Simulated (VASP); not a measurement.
# Zr (Im-3m) in VASP: notebook, part 2 of 2

VASP 6.6.1. The steps go on from the part before.

## (3) Electric field gradients, PBE (volume scaled by 1.025)

File INCAR:

```
SYSTEM = Zr
ALGO = Normal
EDIFF = 1E-8
ENCUT = 520
GGA = PE
ISIF = 2
ISMEAR = -1
LASPH = .TRUE.
LCHARG = .FALSE.
LEFG = .TRUE.
LREAL = .FALSE.
LWAVE = .FALSE.
NBANDS = 12
NELM = 60
PREC = Accurate
SIGMA = 0.05
```

File KPOINTS:

```
k-points
0
G
  16 16 16
  0 0 0
```

File POSCAR:

```
Zr
1.0
   -1.8022092646      1.8022092646      1.8022092646
    1.8022092646     -1.8022092646      1.8022092646
    1.8022092646      1.8022092646     -1.8022092646
Zr
1
Direct
    0.0000000000      0.0000000000      0.0000000000
```

Potentials or basis: VASP PAW PBE potentials, release 64 (Zr_sv).

Launch:

```bash
cat potpaw_PBE.64/Zr_sv/POTCAR > POTCAR
mpirun -np 1 vasp_std > vasp.out
```

OUTCAR:

```text
SYSTEM = Zr
   EDIFF = 1E-8
   ENCUT = 520
   GGA = PE
   ISIF = 2
   ISMEAR = -1
   LASPH = .TRUE.
   LREAL = .FALSE.
   NELM = 60
   PREC = Accurate

 ion  position               nearest neighbor table
   1  0.000  0.000  0.000-

  LATTYP: Found a body centered cubic cell.
 ALAT       =     3.6044185292

  Lattice vectors:

 A1 = (  -1.8022092646,   1.8022092646,   1.8022092646)
 A2 = (   1.8022092646,  -1.8022092646,   1.8022092646)
 A3 = (   1.8022092646,   1.8022092646,  -1.8022092646)

Analysis of symmetry for initial positions (statically):
=====================================================================
 Subroutine PRICEL returns:
 Original cell was already a primitive cell.

 Routine SETGRP: Setting up the symmetry group for a
 body centered cubic supercell.

 Subroutine GETGRP returns: Found 48 space group operations
 (whereof 48 operations were pure point group operations)
 out of a pool of 48 trial point group operations.

The static configuration has the point symmetry O_h .

Analysis of symmetry for dynamics (positions and initial velocities):
=====================================================================
 Subroutine PRICEL returns:
 Original cell was already a primitive cell.

 Routine SETGRP: Setting up the symmetry group for a
 body centered cubic supercell.

 Subroutine GETGRP returns: Found 48 space group operations
 (whereof 48 operations were pure point group operations)
 out of a pool of 48 trial point group operations.

The dynamic configuration has the point symmetry O_h .

 Subroutine INISYM returns: Found 48 space group operations
 (whereof 48 operations are pure point group operations),
 and found     1 'primitive' translations

----------------------------------------------------------------------------------------

                                     Primitive cell

  volume of cell :      23.4140

  direct lattice vectors                    reciprocal lattice vectors
    -1.802209265  1.802209265  1.802209265     0.000000000  0.277437260  0.277437260
     1.802209265 -1.802209265  1.802209265     0.277437260  0.000000000  0.277437260
     1.802209265  1.802209265 -1.802209265     0.277437260  0.277437260  0.000000000

  length of vectors
     3.121518012  3.121518012  3.121518012     0.392355536  0.392355536  0.392355536

  position of ions in fractional coordinates (direct lattice)
     0.000000000  0.000000000  0.000000000

  ion indices of the primitive-cell ions
   primitive index   ion index
                 1           1

----------------------------------------------------------------------------------------

 KPOINTS: k-points

Automatic generation of k-mesh.
 Grid dimensions read from file:
 generate k-points for:   16   16   16

 Generating k-lattice:

  Cartesian coordinates                     Fractional coordinates (reciprocal lattice)
     0.000000000  0.017339829  0.017339829     0.062500000  0.000000000  0.000000000
     0.017339829  0.000000000  0.017339829     0.000000000  0.062500000  0.000000000
     0.017339829  0.017339829  0.000000000     0.000000000  0.000000000  0.062500000

[... 65 lines left out ...]
   TEBEG  =    0.0;   TEEND  =   0.0 temperature during run
   PSTRESS=    0.0 pullay stress
   NELECT =      12.0000    total number of electrons
   NUPDOWN=      -1.0000    fix difference up-down
   EMIN   =  10.00;   EMAX   =-10.00  energy-range for DOS
   EFERMI =   0.00;   METHOD = LEGACY
   ISMEAR =    -1;   SIGMA  =   0.05  broadening in eV -4-tet -1-fermi 0-gaus
   EFERMI_NEDOS =   21; number of points for ismear=-14 and -15
   IALGO  =     38    algorithm
   IMIX   =      4    mixing-type and parameters
     AMIX     =   0.40;   BMIX     =  1.00
     AMIX_MAG =   1.60;   BMIX_MAG =  1.00
  volume/ion in A,a.u.               =      23.41       158.01
  Fermi-wavevector in a.u.,A,eV,Ry     =   1.310117  2.475762 23.353123  1.716406
  Thomas-Fermi vector in A             =   2.440669
   LORBIT       =      0    0 simple, 1 ext, 2 COOP (PROOUT), +10 PAW based schemes
   GGA     = PE    functional components
   LHFCALC =     F    Hartree Fock is set to
   AEXX    =    0.0000 exact exchange contribution
   IVDW    =     0    specifies the selected vdW correction
   LEPSILON=     F    determine dielectric tensor
   LRPA    =     F    only Hartree local field effects (RPA)
 non-spin polarized calculation
  energy-cutoff  :      520.00
  volume of cell :       23.41
 maximum number of plane-waves:       664
   NGX = 11   NGY = 11   NGZ = 11

 number of electron      12.0000000 magnetization

 Free energy of the ion-electron system (eV)
  ---------------------------------------------------
  ext. energy  EPLUGINS =         0.00000000
  ---------------------------------------------------
  free energy    TOTEN  =        -8.43996273 eV

  energy without entropy =       -8.42380030  energy(sigma->0) =       -8.43188151

 E-fermi :   8.6473     XC(G=0): -11.0510

 val. band max:        8.6446549794   @ k =   0.1875   0.0625   0.0625
 cond. band min:       8.6507434683   @ k =   0.3125   0.2500   0.0625
 fundamental gap:      0.0060884889
 Fermi energy:         8.6472528713

 k-point     1 :       0.0000    0.0000    0.0000
  band No.  band energies     occupation
      1     -39.8576      2.00000
      2     -17.3788      2.00000
      3     -17.3788      2.00000
      4     -17.3788      2.00000
      5       3.2900      2.00000
      6       9.7689      0.00000
      7       9.7689      0.00000
      8       9.7689      0.00000
      9      12.2233      0.00000
     10      12.2233      0.00000
     11      21.0182      0.00000
     12      21.0182      0.00000
[... 331 lines left out ...]
 k-point    24 :       0.2500    0.1875   -0.0000
  band No.  band energies     occupation
      1     -39.7272      2.00000
      2     -18.1212      2.00000
      3     -17.6841      2.00000
      4     -17.4601      2.00000
      5       6.4475      2.00000
      6       8.1551      1.99989
      7       8.6724      0.75391
      8      11.7234      0.00000
      9      12.8726      0.00000
     10      14.2348      0.00000
     11      19.6523      0.00000
     12      21.2466      0.00000

 [... further k-points ...]
[... 5 lines left out ...]
  --------------------------------------------------------------------------------------
  -------------------------------------------------------------------------------------
  Total       -0.3018083     -0.3018083     -0.3018083     -0.0000000     -0.0000000      0.0000000
  in kB      -20.6521890    -20.6521890    -20.6521890     -0.0000000     -0.0000000      0.0000000
  external PRESSURE =     -20.6521890 kB  Pullay stress =       0.0000000 kB

 VOLUME and BASIS-vectors are now :
 -----------------------------------------------------------------------------
  energy-cutoff  :      520.00
  volume of cell :       23.41
      direct lattice vectors                 reciprocal lattice vectors
    -1.802209265  1.802209265  1.802209265     0.000000000  0.277437260  0.277437260
     1.802209265 -1.802209265  1.802209265     0.277437260  0.000000000  0.277437260
     1.802209265  1.802209265 -1.802209265     0.277437260  0.277437260  0.000000000

 POSITION                                       TOTAL-FORCE (eV/Angst)
 -----------------------------------------------------------------------------------
      0.00000      0.00000      0.00000        -0.000000      0.000000      0.000000
 -----------------------------------------------------------------------------------
    total drift:                                0.000000      0.000000     -0.000000

  FREE ENERGIE OF THE ION-ELECTRON SYSTEM (eV)
  ---------------------------------------------------
  free  energy   TOTEN  =        -8.4399627334 eV

  energy  without entropy=       -8.4238002965  energy(sigma->0) =       -8.43188151

 Electric field gradients (V/A^2)
---------------------------------------------------------------------
 ion       V_xx      V_yy      V_zz      V_xy      V_xz      V_yz
---------------------------------------------------------------------
   1      -0.000     0.000    -0.000    -0.000    -0.000    -0.000
---------------------------------------------------------------------

 Electric field gradients after diagonalization (V/A^2)
 (convention: |V_zz| > |V_xx| > |V_yy|)
----------------------------------------------------------------------
 ion       V_xx      V_yy      V_zz     asymmetry (V_yy - V_xx)/ V_zz
----------------------------------------------------------------------
   1       0.000     0.000    -0.000       0.000
----------------------------------------------------------------------

           NMR quadrupolar parameters

 Cq : quadrupolar parameter    Cq=e*Q*V_zz/h
 eta: asymmetry parameters     (V_yy - V_xx)/ V_zz
 Q  : nuclear electric quadrupole moment in mb (millibarn)
----------------------------------------------------------------------
 ion       Cq(MHz)       eta       Q (mb)
----------------------------------------------------------------------
   1      -0.000       0.000       1.000
----------------------------------------------------------------------
```

stdout:

```text
POSCAR found type information on POSCAR Zr
 POSCAR found :  1 types and       1 ions
 scaLAPACK will be used
 LDA part: xc-table for (Slater+PW92), standard interpolation
 POSCAR, INCAR and KPOINTS ok, starting setup
 FFT: planning ... GRIDC
 FFT: planning ... GRID_SOFT
 FFT: planning ... GRID
 WAVECAR not read
 entering main loop
ion   1
```

Wall time 33 s (1 thread of Intel Xeon Platinum 8375C at 2.90GHz (Ice Lake), shared host); peak memory 0.16 GiB.

Results:

- Free energy: -8.4400 eV
- Pressure: -2.1 GPa
- Band gap on the k mesh: zero (band 6 reaches 9.77 eV, above the bottom of band 7 at 7.93 eV)

Caveat: without QUAD_EFG the Cq values of the log hold for a quadrupole moment of 1 mb, not for the nuclei.

## (4) Electric field gradients, PBE (volume scaled by 1.05)

File INCAR:

```
ALGO = Normal
EDIFF = 1E-8
ENCUT = 520
GGA = PE
ISIF = 2
ISMEAR = -1
LASPH = True
LCHARG = False
LEFG = True
LREAL = False
LWAVE = False
NBANDS = 12
NELM = 80
PREC = Accurate
SIGMA = 0.05
```

File KPOINTS:

```
k-points
0
Gamma
  16 16 16
```

File POSCAR:

```
Zr
1.0
   -1.8167438380      1.8167438380      1.8167438380
    1.8167438380     -1.8167438380      1.8167438380
    1.8167438380      1.8167438380     -1.8167438380
Zr
1
Direct
    0.0000000000      0.0000000000      0.0000000000
```

Potentials or basis: VASP PAW PBE potentials, release 64 (Zr_sv).

Launch:

```bash
cat potpaw_PBE.64/Zr_sv/POTCAR > POTCAR
mpirun -np 1 vasp_std > vasp.out
```

OUTCAR:

```text
EDIFF = 1E-8
   ENCUT = 520
   GGA = PE
   ISIF = 2
   ISMEAR = -1
   LASPH = True
   LREAL = False
   NELM = 80
   PREC = Accurate

 ion  position               nearest neighbor table
   1  0.000  0.000  0.000-

  LATTYP: Found a body centered cubic cell.
 ALAT       =     3.6334876760

  Lattice vectors:

 A1 = (  -1.8167438380,   1.8167438380,   1.8167438380)
 A2 = (   1.8167438380,  -1.8167438380,   1.8167438380)
 A3 = (   1.8167438380,   1.8167438380,  -1.8167438380)

Analysis of symmetry for initial positions (statically):
=====================================================================
 Subroutine PRICEL returns:
 Original cell was already a primitive cell.

 Routine SETGRP: Setting up the symmetry group for a
 body centered cubic supercell.

 Subroutine GETGRP returns: Found 48 space group operations
 (whereof 48 operations were pure point group operations)
 out of a pool of 48 trial point group operations.

The static configuration has the point symmetry O_h .

Analysis of symmetry for dynamics (positions and initial velocities):
=====================================================================
 Subroutine PRICEL returns:
 Original cell was already a primitive cell.

 Routine SETGRP: Setting up the symmetry group for a
 body centered cubic supercell.

 Subroutine GETGRP returns: Found 48 space group operations
 (whereof 48 operations were pure point group operations)
 out of a pool of 48 trial point group operations.

The dynamic configuration has the point symmetry O_h .

 Subroutine INISYM returns: Found 48 space group operations
 (whereof 48 operations are pure point group operations),
 and found     1 'primitive' translations

----------------------------------------------------------------------------------------

                                     Primitive cell

  volume of cell :      23.9851

  direct lattice vectors                    reciprocal lattice vectors
    -1.816743838  1.816743838  1.816743838     0.000000000  0.275217667  0.275217667
     1.816743838 -1.816743838  1.816743838     0.275217667  0.000000000  0.275217667
     1.816743838  1.816743838 -1.816743838     0.275217667  0.275217667  0.000000000

  length of vectors
     3.146692632  3.146692632  3.146692632     0.389216557  0.389216557  0.389216557

  position of ions in fractional coordinates (direct lattice)
     0.000000000  0.000000000  0.000000000

  ion indices of the primitive-cell ions
   primitive index   ion index
                 1           1

----------------------------------------------------------------------------------------

 KPOINTS: k-points

Automatic generation of k-mesh.
 Grid dimensions read from file:
 generate k-points for:   16   16   16

 Generating k-lattice:

  Cartesian coordinates                     Fractional coordinates (reciprocal lattice)
[... 66 lines left out ...]
   ISIF   =      2    stress and relaxation
   ISYM   =      2    0-nonsym 1-usesym 2-fastsym
   POTIM  = 0.5000    time-step for ionic-motion
   TEBEG  =    0.0;   TEEND  =   0.0 temperature during run
   PSTRESS=    0.0 pullay stress
   NELECT =      12.0000    total number of electrons
   NUPDOWN=      -1.0000    fix difference up-down
   EMIN   =  10.00;   EMAX   =-10.00  energy-range for DOS
   EFERMI =   0.00;   METHOD = LEGACY
   ISMEAR =    -1;   SIGMA  =   0.05  broadening in eV -4-tet -1-fermi 0-gaus
   EFERMI_NEDOS =   21; number of points for ismear=-14 and -15
   IALGO  =     38    algorithm
   IMIX   =      4    mixing-type and parameters
     AMIX     =   0.40;   BMIX     =  1.00
     AMIX_MAG =   1.60;   BMIX_MAG =  1.00
  volume/ion in A,a.u.               =      23.99       161.86
  Fermi-wavevector in a.u.,A,eV,Ry     =   1.299635  2.455955 22.980952  1.689052
  Thomas-Fermi vector in A             =   2.430886
   LORBIT       =      0    0 simple, 1 ext, 2 COOP (PROOUT), +10 PAW based schemes
   GGA     = PE    functional components
   LHFCALC =     F    Hartree Fock is set to
   AEXX    =    0.0000 exact exchange contribution
   IVDW    =     0    specifies the selected vdW correction
   LEPSILON=     F    determine dielectric tensor
   LRPA    =     F    only Hartree local field effects (RPA)
 non-spin polarized calculation
  energy-cutoff  :      520.00
  volume of cell :       23.99
 maximum number of plane-waves:       682
   NGX = 11   NGY = 11   NGZ = 11

 number of electron      12.0000000 magnetization

 Free energy of the ion-electron system (eV)
  ---------------------------------------------------
  ext. energy  EPLUGINS =         0.00000000
  ---------------------------------------------------
  free energy    TOTEN  =        -8.42940329 eV

  energy without entropy =       -8.41286361  energy(sigma->0) =       -8.42113345

 E-fermi :   8.3888     XC(G=0): -10.9427

 val. band max:        8.3819006137   @ k =  -0.2500   0.3125   0.1250
 cond. band min:       8.3944631419   @ k =  -0.4375  -0.4375   0.1250
 fundamental gap:      0.0125625282
 Fermi energy:         8.3887612172

 k-point     1 :       0.0000    0.0000    0.0000
  band No.  band energies     occupation
      1     -40.1714      2.00000
      2     -17.7243      2.00000
      3     -17.7243      2.00000
      4     -17.7243      2.00000
      5       3.0702      2.00000
      6       9.4934      0.00000
      7       9.4934      0.00000
      8       9.4934      0.00000
      9      11.8837      0.00000
     10      11.8837      0.00000
     11      20.6762      0.00000
     12      20.6762      0.00000
[... 331 lines left out ...]
 k-point    24 :       0.2500    0.1875    0.0000
  band No.  band energies     occupation
      1     -40.0536      2.00000
      2     -18.4109      2.00000
      3     -18.0068      2.00000
      4     -17.7992      2.00000
      5       6.1976      2.00000
      6       7.9199      1.99983
      7       8.4077      0.81246
      8      11.3972      0.00000
      9      12.5006      0.00000
     10      13.8188      0.00000
     11      19.1532      0.00000
     12      20.7393      0.00000

 [... further k-points ...]
[... 5 lines left out ...]
  --------------------------------------------------------------------------------------
  -------------------------------------------------------------------------------------
  Total       -0.5923935     -0.5923935     -0.5923935      0.0000000     -0.0000000      0.0000000
  in kB      -39.5712507    -39.5712507    -39.5712507      0.0000000     -0.0000000      0.0000000
  external PRESSURE =     -39.5712507 kB  Pullay stress =       0.0000000 kB

 VOLUME and BASIS-vectors are now :
 -----------------------------------------------------------------------------
  energy-cutoff  :      520.00
  volume of cell :       23.99
      direct lattice vectors                 reciprocal lattice vectors
    -1.816743838  1.816743838  1.816743838     0.000000000  0.275217667  0.275217667
     1.816743838 -1.816743838  1.816743838     0.275217667  0.000000000  0.275217667
     1.816743838  1.816743838 -1.816743838     0.275217667  0.275217667  0.000000000

 POSITION                                       TOTAL-FORCE (eV/Angst)
 -----------------------------------------------------------------------------------
      0.00000      0.00000      0.00000        -0.000000     -0.000000     -0.000000
 -----------------------------------------------------------------------------------
    total drift:                                0.000000      0.000000     -0.000000

  FREE ENERGIE OF THE ION-ELECTRON SYSTEM (eV)
  ---------------------------------------------------
  free  energy   TOTEN  =        -8.4294032939 eV

  energy  without entropy=       -8.4128636123  energy(sigma->0) =       -8.42113345

 Electric field gradients (V/A^2)
---------------------------------------------------------------------
 ion       V_xx      V_yy      V_zz      V_xy      V_xz      V_yz
---------------------------------------------------------------------
   1      -0.000    -0.000    -0.000    -0.000    -0.000    -0.000
---------------------------------------------------------------------

 Electric field gradients after diagonalization (V/A^2)
 (convention: |V_zz| > |V_xx| > |V_yy|)
----------------------------------------------------------------------
 ion       V_xx      V_yy      V_zz     asymmetry (V_yy - V_xx)/ V_zz
----------------------------------------------------------------------
   1       0.000     0.000    -0.000       0.000
----------------------------------------------------------------------

           NMR quadrupolar parameters

 Cq : quadrupolar parameter    Cq=e*Q*V_zz/h
 eta: asymmetry parameters     (V_yy - V_xx)/ V_zz
 Q  : nuclear electric quadrupole moment in mb (millibarn)
----------------------------------------------------------------------
 ion       Cq(MHz)       eta       Q (mb)
----------------------------------------------------------------------
   1      -0.000       0.000       1.000
----------------------------------------------------------------------
```

Wall time 33 s (1 thread of Intel Xeon Platinum 8375C at 2.90GHz (Ice Lake), shared host); peak memory 0.17 GiB.

What came out:

```
Free energy            : -8.4294 eV
Pressure               : -4.0 GPa
Band gap on the k mesh : zero (band 6 reaches 9.49 eV, above the bottom of band 7 at 7.69 eV)
```

Caveat: without QUAD_EFG the Cq values of the log hold for a quadrupole moment of 1 mb, not for the nuclei.

## (5) The runs side by side

```csv
cell,gap on the mesh (eV),pressure (GPa)
"a = 3.096 Å, angles 109.5°, 1 atom",none,0.0
"a = 3.122 Å, angles 109.5°, 1 atom",none,-2.1
"a = 3.147 Å, angles 109.5°, 1 atom",none,-4.0
```

Alike in all rows: task electric field gradients; level PBE; potentials or basis VASP PAW PBE potentials, release 64 (Zr_sv); no spin polarisation; k mesh 16 × 16 × 16; cutoff (eV) 520; smearing fermi-dirac 0.05 eV.

Total energies depend on the potentials used, so only differences within one code and one set of settings carry meaning.
